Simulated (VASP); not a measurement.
# Sc2GaBiO2 (Pmmm) in VASP: single point with PBE

Aim: the single point of Sc2GaBiO2 with PBE.

All numbers are computed with VASP 6.6.1; they aren't measurements. Logs are shortened: lines on timing, memory, paths and dates and some standing lists are left out, and cuts for length are marked.

### Step 1. The cell of the first run

The structure is orthorhombic, space group Pmmm (No. 47). Conventional cell: a = 3.436 Å, b = 5.757 Å, c = 6.138 Å, α = 90.00°, β = 90.00°, γ = 90.00°. Within 2.6 Å of Sc (site symmetry mm2) lie 2 O at 1.95 Å. Within 3.1 Å of Ga (site symmetry mmm) lie 4 O at 2.34 Å and 2 Bi at 3.07 Å. Bi (site symmetry mmm) has 2 Ga at 3.07 Å and 2 Bi at 3.44 Å and 8 Sc at 3.72 Å and 8 O at 3.86 Å within 4.0 Å. O (site symmetry m2m) has 2 Sc at 1.95 Å and 2 Ga at 2.34 Å and 1 O at 2.57 Å within 2.6 Å.

The cell was generated, and may not be a known phase.

### Step 2. Single point, PBE

File INCAR:

```
  PREC = Accurate
  ENCUT = 600
  EDIFF = 1E-6
  ISMEAR = 0
  SIGMA = 0.15
  LREAL = False
  LASPH = True
  NELM = 120
  ALGO = Normal
  ISIF = 2
  LWAVE = False
  LCHARG = False
  GGA = PE
  NBANDS = 40
  GGA_COMPAT = False
```

File KPOINTS:

```
regular mesh
0
Gamma
  3 3 2
```

File POSCAR:

```
Sc2GaBiO2
1.0
    3.4364864922      0.0000000000      0.0000000000
    0.0000000000      5.7571489668      0.0000000000
    0.0000000000      0.0000000000      6.1381710742
Sc Ga Bi O
2 1 1 2
Direct
    0.5000000000      0.5000000000      0.7386557717
    0.5000000000      0.5000000000      0.2613442283
    0.0000000000      0.0000000000      0.5000000000
    0.0000000000      0.0000000000      0.0000000000
    0.5000000000      0.2769127498      0.5000000000
    0.5000000000      0.7230872502      0.5000000000
```

Potentials or basis: VASP PAW PBE potentials, release 64 (Sc_sv, Ga_d, Bi_d, O).

Run with:

```bash
cat potpaw_PBE.64/Sc_sv/POTCAR potpaw_PBE.64/Ga_d/POTCAR potpaw_PBE.64/Bi_d/POTCAR potpaw_PBE.64/O/POTCAR > POTCAR
mpirun -np 1 vasp_std > vasp.out
```

OUTCAR:

```text
PREC = Accurate
   ENCUT = 600
   EDIFF = 1E-6
   ISMEAR = 0
   LREAL = False
   LASPH = True
   NELM = 120
   ISIF = 2
   GGA = PE

 ion  position               nearest neighbor table
   1  0.500  0.500  0.739-   5 1.95   6 1.95   2 2.93   2 3.21
   2  0.500  0.500  0.261-   5 1.95   6 1.95   1 2.93   1 3.21
   3  0.000  0.000  0.500-   5 2.34   6 2.34   5 2.34   6 2.34   4 3.07   4 3.07
   4  0.000  0.000  0.000-   3 3.07   3 3.07
   5  0.500  0.277  0.500-   1 1.95   2 1.95   3 2.34   3 2.34
   6  0.500  0.723  0.500-   1 1.95   2 1.95   3 2.34   3 2.34

  LATTYP: Found a simple orthorhombic cell.
 ALAT       =     3.4364864922
 B/A-ratio  =     1.6753009156
 C/A-ratio  =     1.7861764008

  Lattice vectors:

 A1 = (   3.4364864922,   0.0000000000,   0.0000000000)
 A2 = (   0.0000000000,   5.7571489668,   0.0000000000)
 A3 = (   0.0000000000,   0.0000000000,   6.1381710742)

Analysis of symmetry for initial positions (statically):
=====================================================================
 Subroutine PRICEL returns:
 Original cell was already a primitive cell.

 Routine SETGRP: Setting up the symmetry group for a
 simple orthorhombic supercell.

 Subroutine GETGRP returns: Found  8 space group operations
 (whereof  8 operations were pure point group operations)
 out of a pool of  8 trial point group operations.

The static configuration has the point symmetry D_2h.

Analysis of symmetry for dynamics (positions and initial velocities):
=====================================================================
 Subroutine PRICEL returns:
 Original cell was already a primitive cell.

 Routine SETGRP: Setting up the symmetry group for a
 simple orthorhombic supercell.

 Subroutine GETGRP returns: Found  8 space group operations
 (whereof  8 operations were pure point group operations)
 out of a pool of  8 trial point group operations.

The dynamic configuration has the point symmetry D_2h.

 Subroutine INISYM returns: Found  8 space group operations
 (whereof  8 operations are pure point group operations),
 and found     1 'primitive' translations

----------------------------------------------------------------------------------------

                                     Primitive cell

  volume of cell :     121.4398

  direct lattice vectors                    reciprocal lattice vectors
     3.436486492  0.000000000  0.000000000     0.290994887  0.000000000  0.000000000
     0.000000000  5.757148967  0.000000000     0.000000000  0.173697086  0.000000000
     0.000000000  0.000000000  6.138171074     0.000000000  0.000000000  0.162914977

  length of vectors
     3.436486492  5.757148967  6.138171074     0.290994887  0.173697086  0.162914977

  position of ions in fractional coordinates (direct lattice)
     0.500000000  0.500000000  0.738655772
     0.500000000  0.500000000  0.261344228
     0.000000000  0.000000000  0.500000000
     0.000000000  0.000000000  0.000000000
     0.500000000  0.276912750  0.500000000
     0.500000000  0.723087250  0.500000000

  ion indices of the primitive-cell ions
   primitive index   ion index
                 1           1
                 2           2
                 3           3
                 4           4
                 5           5
                 6           6

----------------------------------------------------------------------------------------

 KPOINTS: regular mesh

Automatic generation of k-mesh.
 Grid dimensions read from file:
 generate k-points for:    3    3    2

 Generating k-lattice:

  Cartesian coordinates                     Fractional coordinates (reciprocal lattice)
     0.096998296  0.000000000  0.000000000     0.333333333  0.000000000  0.000000000
     0.000000000  0.057899029  0.000000000     0.000000000  0.333333333  0.000000000
     0.000000000  0.000000000  0.081457489     0.000000000  0.000000000  0.500000000

  Length of vectors
     0.096998296  0.057899029  0.081457489

  Shift w.r.t. Gamma in fractional coordinates (k-lattice)
     0.000000000  0.000000000  0.000000000

 Subroutine IBZKPT returns following result:
 ===========================================

 Found      8 irreducible k-points:

 Following reciprocal coordinates:
            Coordinates               Weight
  0.000000  0.000000  0.000000      1.000000
  0.333333  0.000000  0.000000      2.000000
  0.000000  0.333333  0.000000      2.000000
  0.333333  0.333333  0.000000      4.000000
  0.000000  0.000000  0.500000      1.000000
  0.333333  0.000000  0.500000      2.000000
  0.000000  0.333333  0.500000      2.000000
  0.333333  0.333333  0.500000      4.000000
   k-points           NKPTS =      8   k-points in BZ     NKDIM =      8   number of bands    NBANDS=     40
   number of dos      NEDOS =    301   number of ions     NIONS =      6
   total plane-waves  NPLWV =  67200
   dimension x,y,z NGX =    28 NGY =   48 NGZ =   50
   dimension x,y,z NGXF=    56 NGYF=   96 NGZF=  100
   ions per type =               2   1   1   2
   NGX,Y,Z   is equivalent  to a cutoff of  13.55, 13.86, 13.54 a.u.
   NGXF,Y,Z  is equivalent  to a cutoff of  27.09, 27.72, 27.08 a.u.
 SYSTEM =  unknown system
   PREC   = accura    normal or accurate (medium, high low for compatibility)
   ISTART =      0    job   : 0-new  1-cont  2-samecut
   ICHARG =      2    charge: 1-file 2-atom 10-const
   ISPIN  =      1    spin polarized calculation?
   LNONCOLLINEAR =      F non collinear calculations
   LSORBIT =      F    spin-orbit coupling
   LASPH  =      T    aspherical Exc in radial PAW
   ENCUT  =  600.0 eV  44.10 Ry    6.64 a.u.   6.86 11.50 12.26*2*pi/ulx,y,z
   NELM   =    120;   NELMIN=  2; NELMDL= -5     # of ELM steps
   EDIFF  = 0.1E-05   stopping-criterion for ELM
   LREAL  =      F    real-space projection
   EDIFFG = 0.1E-04   stopping-criterion for IOM
   NSW    =      0    number of steps for IOM
   IBRION =     -1    ionic relax: 0-MD 1-quasi-New 2-CG
   NFREE  =      0    steps in history (QN), initial steepest desc. (CG)
   ISIF   =      2    stress and relaxation
   ISYM   =      2    0-nonsym 1-usesym 2-fastsym
   POTIM  = 0.5000    time-step for ionic-motion
   TEBEG  =    0.0;   TEEND  =   0.0 temperature during run
   PSTRESS=    0.0 pullay stress
   NELECT =      62.0000    total number of electrons
   NUPDOWN=      -1.0000    fix difference up-down
   EMIN   =  10.00;   EMAX   =-10.00  energy-range for DOS
   EFERMI =   0.00;   METHOD = LEGACY
   ISMEAR =     0;   SIGMA  =   0.15  broadening in eV -4-tet -1-fermi 0-gaus
   EFERMI_NEDOS =   21; number of points for ismear=-14 and -15
   IALGO  =     38    algorithm
   IMIX   =      4    mixing-type and parameters
     AMIX     =   0.40;   BMIX     =  1.00
     AMIX_MAG =   1.60;   BMIX_MAG =  1.00
  volume/ion in A,a.u.               =      20.24       136.59
  Fermi-wavevector in a.u.,A,eV,Ry     =   1.308434  2.472581 23.293154  1.711999
  Thomas-Fermi vector in A             =   2.439101
   LORBIT       =      0    0 simple, 1 ext, 2 COOP (PROOUT), +10 PAW based schemes
   GGA     = PE    functional components
   LHFCALC =     F    Hartree Fock is set to
   AEXX    =    0.0000 exact exchange contribution
   IVDW    =     0    specifies the selected vdW correction
   LEPSILON=     F    determine dielectric tensor
   LRPA    =     F    only Hartree local field effects (RPA)
 non-spin polarized calculation
 Gauss-broadening in eV      SIGMA  =   0.15
  energy-cutoff  :      600.00
  volume of cell :      121.44
 maximum number of plane-waves:      4060
 NGX is ok and might be reduce to    28

 number of electron      61.9999984 magnetization

 Free energy of the ion-electron system (eV)
  ---------------------------------------------------
  ext. energy  EPLUGINS =         0.00000000
  ---------------------------------------------------
  free energy    TOTEN  =       -38.04568718 eV

  energy without entropy =      -38.03099386  energy(sigma->0) =      -38.03834052

 E-fermi :   5.0938     XC(G=0):  -9.9243

 val. band max:        5.0090327443   @ k =   0.0000   0.3333   0.5000
 cond. band min:       5.1588306322   @ k =   0.0000   0.0000   0.5000
 fundamental gap:      0.1497978879
 Fermi energy:         5.0938132532

 k-point     1 :       0.0000    0.0000    0.0000
  band No.  band energies     occupation
      1     -45.1276      2.00000
      2     -45.0667      2.00000
      3     -24.2732      2.00000
      4     -23.9669      2.00000
      5     -23.7757      2.00000
      6     -23.6737      2.00000
[... 32 lines left out ...]
     39       7.8160      0.00000
     40       8.1601      0.00000

 k-point     2 :       0.3333    0.0000    0.0000
  band No.  band energies     occupation
      1     -45.1199      2.00000
      2     -45.0594      2.00000
      3     -24.2591      2.00000
      4     -23.9556      2.00000
      5     -23.7690      2.00000
      6     -23.7667      2.00000
[... 32 lines left out ...]
     39       7.7922      0.00000
     40       8.0499      0.00000

 k-point     3 :       0.0000    0.3333    0.0000
  band No.  band energies     occupation
      1     -45.1276      2.00000
      2     -45.0667      2.00000
      3     -24.2727      2.00000
      4     -23.9680      2.00000
      5     -23.7758      2.00000
      6     -23.6737      2.00000
[... 32 lines left out ...]
     39       7.9218      0.00000
     40       8.5573      0.00000

 k-point     4 :       0.3333    0.3333    0.0000
  band No.  band energies     occupation
      1     -45.1199      2.00000
      2     -45.0593      2.00000
      3     -24.2588      2.00000
      4     -23.9562      2.00000
      5     -23.7689      2.00000
      6     -23.7669      2.00000
[... 32 lines left out ...]
     39       7.8943      0.00000
     40       8.1119      0.00000

 k-point     5 :       0.0000    0.0000    0.5000
  band No.  band energies     occupation
      1     -45.1153      2.00000
      2     -45.0791      2.00000
      3     -24.1606      2.00000
      4     -23.9545      2.00000
      5     -23.7888      2.00000
      6     -23.7320      2.00000
[... 32 lines left out ...]
     39       7.9101      0.00000
     40       8.1097      0.00000

 k-point     6 :       0.3333    0.0000    0.5000
  band No.  band energies     occupation
      1     -45.1077      2.00000
      2     -45.0717      2.00000
      3     -24.1483      2.00000
      4     -23.9434      2.00000
      5     -23.7797      2.00000
      6     -23.7551      2.00000
[... 32 lines left out ...]
     39       8.1617      0.00000
     40       8.2629      0.00000

 k-point     7 :       0.0000    0.3333    0.5000
  band No.  band energies     occupation
      1     -45.1153      2.00000
      2     -45.0791      2.00000
      3     -24.1601      2.00000
      4     -23.9553      2.00000
      5     -23.7892      2.00000
      6     -23.7319      2.00000
[... 32 lines left out ...]
     39       7.8479      0.00000
     40       7.8539      0.00000

 k-point     8 :       0.3333    0.3333    0.5000
  band No.  band energies     occupation
      1     -45.1077      2.00000
      2     -45.0716      2.00000
      3     -24.1480      2.00000
      4     -23.9440      2.00000
      5     -23.7798      2.00000
      6     -23.7551      2.00000
[... 32 lines left out ...]
     39       7.8743      0.00000
     40       8.1504      0.00000

------------------------ aborting loop because EDIFF is reached ----------------------------------------

  FORCE on cell =-STRESS in cart. coord.  units (eV):
  Direction    XX          YY          ZZ          XY          YZ          ZX
  --------------------------------------------------------------------------------------
  -------------------------------------------------------------------------------------
  Total       -0.0666549      0.6206864      0.2839652      0.0000000      0.0000000      0.0000000
  in kB       -0.8793899      8.1888278      3.7464037      0.0000000      0.0000000      0.0000000
  external PRESSURE =       3.6852806 kB  Pullay stress =       0.0000000 kB

 VOLUME and BASIS-vectors are now :
 -----------------------------------------------------------------------------
  energy-cutoff  :      600.00
  volume of cell :      121.44
      direct lattice vectors                 reciprocal lattice vectors
     3.436486492  0.000000000  0.000000000     0.290994887  0.000000000  0.000000000
     0.000000000  5.757148967  0.000000000     0.000000000  0.173697086  0.000000000
     0.000000000  0.000000000  6.138171074     0.000000000  0.000000000  0.162914977

 POSITION                                       TOTAL-FORCE (eV/Angst)
 -----------------------------------------------------------------------------------
      1.71824      2.87857      4.53400         0.000000      0.000000      0.159732
      1.71824      2.87857      1.60418         0.000000      0.000000     -0.159732
      0.00000      0.00000      3.06909         0.000000      0.000000      0.000000
      0.00000      0.00000      0.00000         0.000000      0.000000      0.000000
      1.71824      1.59423      3.06909         0.000000     -0.121981      0.000000
      1.71824      4.16292      3.06909         0.000000      0.121981      0.000000
 -----------------------------------------------------------------------------------
    total drift:                                0.000000      0.000000      0.000000

  FREE ENERGIE OF THE ION-ELECTRON SYSTEM (eV)
  ---------------------------------------------------
  free  energy   TOTEN  =       -38.0456871786 eV

  energy  without entropy=      -38.0309938568  energy(sigma->0) =      -38.03834052
```

Run time: 77 s. Hardware: 1 thread of Intel Xeon (Emerald Rapids), shared host; peak memory 0.27 GiB.

What came out:

```
Free energy            : -38.0457 eV
Pressure               : 0.4 GPa
Largest force          : 0.160 eV/Å
Band gap on the k mesh : zero (bands 31 and 32 overlap by 0.92 eV)
```

Forces in eV/Å, atoms in the order of the input:
```
Sc   0.000  0.000  0.160
Sc   0.000  0.000 -0.160
Ga   0.000  0.000  0.000
Bi   0.000  0.000  0.000
O    0.000 -0.122  0.000
O    0.000  0.122  0.000
```

Levels at points of the mesh, in eV from the Fermi level:
```tsv
k point	band 27	band 28	band 29	band 30	band 31	band 32	band 33	band 34	band 35	band 36
(0.00, 0.00, 0.00)	-4.00	-2.69	-2.39	-2.36	-1.22	0.16	0.16	1.60	1.72	2.08
(0.00, 0.00, 0.50)	-4.00	-3.58	-2.79	-1.60	-0.68	0.06	0.19	1.83	1.94	2.39
```

Caveat: the k points lie up to 0.61 Å⁻¹ apart, too coarse for converged energies and pressures of a metal; spin-orbit coupling is left out, which moves the levels of the heavy elements.

The gap in the log of VASP goes by the Fermi energy; the results here count the filled bands.